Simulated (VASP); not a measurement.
The system is CaHN.

```
Ca H N
1.0
    -1.76404    1.76404    2.83903
     1.76404   -1.76404    2.83903
     1.76404    1.76404   -2.83903
Ca H N
1 1 1
Direct
  0.05172 0.05172 0.00000
  0.63994 0.63994 0.00000
  0.45835 0.45835 0.00000
```

Program: VASP 6.6.1. Alike in all runs: task single point; no spin polarisation; cell as given; k mesh 4 × 4 × 4; smearing gaussian 0.01 eV.

Task: Order these runs on this cell by their pressure, lowest first.
A. level LDA; potentials or basis VASP PAW LDA potentials, release 64 (Ca_sv, H, N); cutoff (eV) 600
B. level r2SCANh; potentials or basis VASP PAW PBE potentials, release 64 (Ca_sv, H, N); cutoff (eV) 580; grid for exact exchange (PRECFOCK) Normal; share of exact exchange 0.1
C. level B3LYP; potentials or basis VASP PAW PBE potentials, release 64 (Ca_sv, H, N); cutoff (eV) 520; grid for exact exchange (PRECFOCK) Normal; share of exact exchange 0.2

Result: A (-4.3 GPa), B (-0.4 GPa), C (1.4 GPa).

Caveats: all runs use coarse meshes; the PAW data sets were made with another functional, which shifts forces and pressure a little (at least some runs).

Wall-clock times with 3 atoms in the input: LDA single point, 11 s; r2SCANh single point, 9.4 min; B3LYP single point, 11 min. They ran on one MPI rank of AMD EPYC 7R43 (Zen 3). Launch command: `mpirun -np 1 vasp_std > vasp.out`. The times give a sense of scale, and aren't a controlled comparison. The hosts were shared with other jobs, which can slow a run.
